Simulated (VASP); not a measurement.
# I (Fmmm) in VASP: notebook, part 2 of 2

VASP 6.6.1.

## 3. Single point, r2SCAN

This run uses another cell than the first one, of 36.06 Å³/atom.

File POSCAR:

```
I
1.0
    0.0000000000      2.3085616894      3.5664707102
    2.1899909944      0.0000000000      3.5664707102
    2.1899909944      2.3085616894      0.0000000000
I
1
Direct
    0.0000000000      0.0000000000      0.0000000000
```

File INCAR.step1:

```
ALGO = Normal
EDIFF = 1E-5
ENCUT = 550
GGA = PE
GGA_COMPAT = F
ISMEAR = -1
LASPH = T
LCHARG = F
LREAL = F
LWAVE = T
NBANDS = 10
NELM = 120
PREC = Accurate
SIGMA = 0.05
```

File INCAR.step2:

```
ALGO = Normal
EDIFF = 1E-6
ENCUT = 550
GGA_COMPAT = F
ISIF = 2
ISMEAR = -1
ISTART = 1
LASPH = T
LCHARG = T
LELF = T
LMIXTAU = T
LREAL = F
LVHAR = T
LWAVE = F
METAGGA = R2SCAN
NBANDS = 10
NELM = 120
PREC = Accurate
SIGMA = 0.05
```

File KPOINTS:

```
k-points
0
Gamma
  9 9 9
```

Potentials or basis: VASP PAW PBE potentials, release 64 (I).

Command:

```bash
> cat potpaw_PBE.64/I/POTCAR > POTCAR
> cp INCAR.step1 INCAR
> mpirun -np 1 vasp_std > vasp.out
> cp INCAR.step2 INCAR
> mpirun -np 1 vasp_std > vasp.out
```

It took 2.2 min on 1 thread of Intel Xeon Platinum 8259CL at 2.50GHz (Skylake/Cascade Lake), shared host; peak memory 0.2 GiB.

It converged, with:

```
Free energy            : -24.3783 eV
Pressure               : 1.9 GPa
Band gap on the k mesh : zero (an odd number of electrons rules out a gap without spin polarisation)
```

Levels at points of the mesh, in eV from the Fermi level:
| k point | band 2 | band 3 | band 4 | band 5 | band 6 | band 7 |
| --- | --- | --- | --- | --- | --- | --- |
| (0.00, 0.00, 0.00) | -1.72 | 0.96 | 1.18 | 5.53 | 7.89 | 9.24 |

Caveat: the PAW data sets were made with another functional, which shifts forces and pressure a little; spin-orbit coupling is left out, which moves the levels of the heavy elements; an odd number of electrons without spin polarisation forces a metal; a magnetic or distorted state may lie lower.

## 4. Relaxation of cell and atoms, r2SCAN

File POSCAR:

```
I
1.0
    0.0000000000      2.3656004428      3.9098401324
    2.1922454667      0.0000000000      3.9098401324
    2.1922454667      2.3656004428      0.0000000000
I
1
Direct
    0.0000000000      0.0000000000      0.0000000000
```

File INCAR.step1:

```
PREC = Accurate
ENCUT = 550
ISMEAR = -1
SIGMA = 0.05
LREAL = F
LASPH = T
NELM = 120
GGA = PE
ALGO = Normal
EDIFF = 1E-5
LWAVE = T
LCHARG = F
GGA_COMPAT = F
IBRION = 2
ISIF = 3
EDIFFG = -0.005
NELMIN = 4
NSW = 100
```

File INCAR.step2:

```
PREC = Accurate
ENCUT = 550
EDIFF = 1E-7
ISMEAR = -1
SIGMA = 0.05
LREAL = F
LASPH = T
NELM = 120
ALGO = Normal
ISIF = 3
LWAVE = F
LCHARG = F
METAGGA = R2SCAN
LMIXTAU = T
IBRION = 2
NSW = 60
EDIFFG = -0.01
ISTART = 1
GGA_COMPAT = F
NELMIN = 4
```

File KPOINTS:

```
Automatic mesh
0
Gamma
  9 9 9
```

Command:

```bash
> cat potpaw_PBE.64/I/POTCAR > POTCAR
> cp INCAR.step1 INCAR
> mpirun -np 1 vasp_std > vasp.out
> cp INCAR.step2 INCAR
> mpirun -np 1 vasp_std > vasp.out
```

Wall time 13 min (1 thread of Intel Xeon Platinum 8259CL at 2.50GHz (Skylake/Cascade Lake), shared host); peak memory 0.22 GiB.

Results (log left out):

```
Free energy                           : -24.4020 eV
Relaxed volume                        : 40.50 Å³/atom
Relaxed cell                          : a = 4.570 Å, b = 4.482 Å, c = 3.223 Å, α = 70.60°, β = 67.69°, γ = 41.70°
Space group after relaxing (to 0.1 Å) : Fmmm (No. 69)
Energy gained by relaxing             : 0.0 meV/atom
Ionic steps                           : 3
Pressure after relaxing               : 0.0 GPa
Band gap on the k mesh                : zero (an odd number of electrons rules out a gap without spin polarisation)
```

Final structure:
```cif
data_structure
_symmetry_space_group_name_H-M 'P 1'
_symmetry_Int_Tables_number 1
_cell_length_a 4.5696
_cell_length_b 4.4821
_cell_length_c 3.2228
_cell_angle_alpha 70.604
_cell_angle_beta 67.695
_cell_angle_gamma 41.702
_cell_volume 40.50
loop_
_atom_site_label
_atom_site_type_symbol
_atom_site_fract_x
_atom_site_fract_y
_atom_site_fract_z
_atom_site_occupancy
I1 I 0.00000 0.00000 0.00000 1
```

Levels at points of the mesh, in eV from the Fermi level:
| k point | band 1 | band 2 | band 3 | band 4 | band 5 | band 6 | band 7 |
| --- | --- | --- | --- | --- | --- | --- | --- |
| (0.00, 0.00, 0.00) | -14.48 | -2.14 | 0.78 | 1.10 | 4.96 | 7.86 | 8.89 |

Caveat: the PAW data sets were made with another functional, which shifts forces and pressure a little; spin-orbit coupling is left out, which moves the levels of the heavy elements; an odd number of electrons without spin polarisation forces a metal; a magnetic or distorted state may lie lower.

## 5. Relaxation of cell and atoms, r2SCAN, target pressure 5 GPa, at which the enthalpy is minimised

POSCAR is that of step 4.

File INCAR.step1:

```
SYSTEM = I
PREC     = Accurate       ! precision mode
ENCUT    = 550            ! plane-wave cutoff, eV
ISMEAR   = -1             ! smearing method
SIGMA    = 0.05           ! smearing width, eV
LREAL    = .FALSE.        ! projectors in reciprocal space
LASPH    = .TRUE.         ! aspherical terms in the spheres
NELM     = 120            ! most SCF steps
GGA      = PE             ! functional
ALGO     = Normal         ! electronic algorithm
EDIFF    = 1E-5           ! SCF threshold, eV
LWAVE    = .TRUE.         ! write WAVECAR
LCHARG   = .FALSE.        ! write CHGCAR
GGA_COMPAT= .FALSE.      
IBRION   = 2              ! ionic algorithm
ISIF     = 3              ! what is computed and relaxed
EDIFFG   = -0.005         ! ionic threshold
NELMIN   = 4            
NSW      = 100            ! ionic steps
```

File INCAR.step2:

```
SYSTEM = I
PREC     = Accurate       ! precision mode
ENCUT    = 550            ! plane-wave cutoff, eV
EDIFF    = 1E-7           ! SCF threshold, eV
ISMEAR   = -1             ! smearing method
SIGMA    = 0.05           ! smearing width, eV
LREAL    = .FALSE.        ! projectors in reciprocal space
LASPH    = .TRUE.         ! aspherical terms in the spheres
NELM     = 120            ! most SCF steps
ALGO     = Normal         ! electronic algorithm
ISIF     = 3              ! what is computed and relaxed
LWAVE    = .FALSE.        ! write WAVECAR
LCHARG   = .FALSE.        ! write CHGCAR
METAGGA  = R2SCAN         ! meta-GGA
LMIXTAU  = .TRUE.       
IBRION   = 2              ! ionic algorithm
NSW      = 60             ! ionic steps
EDIFFG   = -0.01          ! ionic threshold
PSTRESS  = 50.0         
ISTART   = 1            
GGA_COMPAT= .FALSE.      
NELMIN   = 4
```

File KPOINTS:

```
regular mesh
0
G
  9 9 9
  0 0 0
```

Command:

```bash
> cat potpaw_PBE.64/I/POTCAR > POTCAR
> cp INCAR.step1 INCAR
> mpirun -np 1 vasp_std > vasp.out
> cp INCAR.step2 INCAR
> mpirun -np 1 vasp_std > vasp.out
```

It took 70 min on 1 thread of Intel Xeon Platinum 8259CL at 2.50GHz (Skylake/Cascade Lake), shared host; peak memory 0.23 GiB.

The run converged. Its results:

| Item | Value |
| --- | --- |
| Free energy | -24.3090 eV |
| Relaxed volume | 32.68 Å³/atom |
| Relaxed cell | a = 3.995 Å, b = 3.999 Å, c = 3.135 Å, α = 66.86°, β = 66.98°, γ = 46.17° |
| Space group after relaxing (to 0.1 Å) | I4/mmm (No. 139) |
| Energy change on relaxing (the run minimises the enthalpy) | +93.0 meV/atom |
| Ionic steps | 25 |
| Pressure after relaxing | 5.0 GPa |
| Band gap on the k mesh | zero (an odd number of electrons rules out a gap without spin polarisation) |

Step by step:
```csv
step,energy change (eV),largest force (eV/Å),pressure (GPa),volume (Å³)
1,0.0000,0.0000,-0.04,40.55
2,0.1524,0.0000,8.46,33.51
3,0.0669,0.0000,4.97,35.57
4,0.0730,0.0000,5.14,33.89
5,0.0942,0.0000,5.54,32.79
6,0.1043,0.0000,5.72,32.45
7,0.1023,0.0000,5.68,32.51
8,0.0769,0.0000,4.23,33.33
9,0.0893,0.0000,4.96,32.90
10,0.0901,0.0000,4.98,32.87
11,0.0926,0.0000,5.01,32.78
12,0.0981,0.0000,5.06,32.60
13,0.0983,0.0000,5.07,32.59
14,0.0989,0.0000,5.09,32.57
15,0.1001,0.0000,5.12,32.52
16,0.1027,0.0000,5.19,32.42
17,0.1094,0.0000,5.33,32.22
18,0.1050,0.0000,5.24,32.35
19,0.1024,0.0000,5.18,32.41
20,0.0956,0.0000,5.02,32.60
21,0.0937,0.0000,4.98,32.66
22,0.0934,0.0000,4.97,32.67
23,0.0944,0.0000,5.07,32.64
24,0.0945,0.0000,5.08,32.64
25,0.0930,0.0000,5.03,32.68
```

Final structure:
```yaml
crystal:
  lattice:
    - [0.00000, 2.21323, 3.32646]
    - [2.21967, 0.00000, 3.32646]
    - [2.21967, 2.21323, 0.00000]
  atoms:
    - { symbol: I, position: [0.00000, 0.00000, 0.00000] }
```

Levels at points of the mesh, in eV from the Fermi level:
| k point | band 1 | band 2 | band 3 | band 4 | band 5 | band 6 | band 7 |
| --- | --- | --- | --- | --- | --- | --- | --- |
| (0.00, 0.00, 0.00) | -15.35 | -1.33 | 1.23 | 1.24 | 6.11 | 7.91 | 9.64 |

Caveat: the cell is relaxed towards a set pressure, so the run minimises the enthalpy, not the energy; the volume moved by over 15 % at a fixed basis, so the end points are rough; the PAW data sets were made with another functional, which shifts forces and pressure a little; spin-orbit coupling is left out, which moves the levels of the heavy elements; an odd number of electrons without spin polarisation forces a metal; a magnetic or distorted state may lie lower.

## 6. Single point, PBE

File INCAR:

```
SYSTEM = I
  PREC = Accurate
  ENCUT = 520
  EDIFF = 1E-6
  ISMEAR = -1
  SIGMA = 0.04
  LREAL = .FALSE.
  LASPH = .TRUE.
  NELM = 60
  ALGO = Normal
  ISIF = 2
  LWAVE = .FALSE.
  LCHARG = .FALSE.
  GGA = PE
  NBANDS = 10
```

File KPOINTS:

```
Automatic mesh
0
G
  6 6 6
  0 0 0
```

POSCAR is that of step 5.

Potentials or basis: VASP PAW PBE potentials, release 64 (I).

Command:

```bash
> cat potpaw_PBE.64/I/POTCAR > POTCAR
> mpirun -np 1 vasp_std > vasp.out
```

Wall time 9.2 s (1 thread of Intel Xeon Platinum 8488C (Sapphire Rapids), shared host); peak memory 0.18 GiB.

Results (log left out):

```
Free energy            : -1.3386 eV
Pressure               : 0.6 GPa
Band gap on the k mesh : zero (an odd number of electrons rules out a gap without spin polarisation)
```

Stress tensor (GPa, compression positive):
```
0.53 0.00 0.00
0.00 0.38 0.00
0.00 0.00 0.85
```

Levels at points of the mesh, in eV from the Fermi level:
| k point | band 1 | band 2 | band 3 | band 4 | band 5 | band 6 | band 7 | band 8 | band 9 |
| --- | --- | --- | --- | --- | --- | --- | --- | --- | --- |
| (0.00, 0.00, 0.00) | -13.56 | -1.63 | 1.08 | 1.38 | 4.86 | 7.80 | 8.51 | 12.43 | 12.74 |
| (0.50, 0.00, 0.00) | -12.11 | -4.89 | -1.41 | 2.03 | 5.10 | 9.41 | 10.98 | 12.18 | 12.66 |
| (0.50, 0.50, 0.00) | -13.32 | -3.75 | 0.86 | 1.18 | 7.28 | 7.60 | 11.03 | 14.92 | 15.40 |
| (0.50, 0.00, 0.50) | -10.81 | -4.07 | -3.17 | -0.17 | 4.29 | 6.92 | 9.88 | 10.82 | 11.42 |
| (0.00, 0.50, 0.50) | -10.77 | -3.76 | -3.46 | -0.46 | 4.23 | 6.07 | 10.63 | 11.04 | 12.42 |

Caveat: spin-orbit coupling is left out, which moves the levels of the heavy elements; an odd number of electrons without spin polarisation forces a metal; a magnetic or distorted state may lie lower.

## 7. The runs side by side

| task | level | cell | k mesh | cutoff (eV) | smearing | gap on the mesh (eV) | pressure (GPa) | relaxed volume (Å³/atom) |
| --- | --- | --- | --- | --- | --- | --- | --- | --- |
| relaxation of cell and atoms | PBE+D3(BJ) | relaxed from a = 4.570, b = 4.482, c = 3.225 Å, angles 70.6, 67.7, 41.7°, 1 atom | 9 × 9 × 9 | 600 | fermi-dirac 0.05 eV | none | 0.0 | 37.51 |
| single point | r2SCAN | a = 4.248, b = 4.185, c = 3.182 Å, angles 68.9, 66.8, 44.3°, 1 atom | 9 × 9 × 9 | 550 | fermi-dirac 0.05 eV | none | 1.9 | - |
| relaxation of cell and atoms | r2SCAN | relaxed from a = 4.570, b = 4.482, c = 3.225 Å, angles 70.6, 67.7, 41.7°, 1 atom | 9 × 9 × 9 | 550 | fermi-dirac 0.05 eV | none | 0.0 | 40.50 |
| relaxation of cell and atoms | r2SCAN | relaxed to 5 GPa from a = 4.570, b = 4.482, c = 3.225 Å, angles 70.6, 67.7, 41.7°, 1 atom | 9 × 9 × 9 | 550 | fermi-dirac 0.05 eV | none | 5.0 | - |
| single point | PBE | a = 4.570, b = 4.482, c = 3.225 Å, angles 70.6, 67.7, 41.7°, 1 atom | 6 × 6 × 6 | 520 | fermi-dirac 0.04 eV | none | 0.6 | - |

Alike in all rows: potentials or basis VASP PAW PBE potentials, release 64 (I); no spin polarisation.

Caveats: spin-orbit coupling is left out, which moves the levels of the heavy elements; an odd number of electrons without spin polarisation forces a metal; a magnetic or distorted state may lie lower; the PAW data sets were made with another functional, which shifts forces and pressure a little (at least some runs); the cell is relaxed towards a set pressure, so the run minimises the enthalpy, not the energy (at least some runs); the volume moved by over 15 % at a fixed basis, so the end points are rough (at least some runs).

Absolute energies hang on the potentials; compare differences alone.
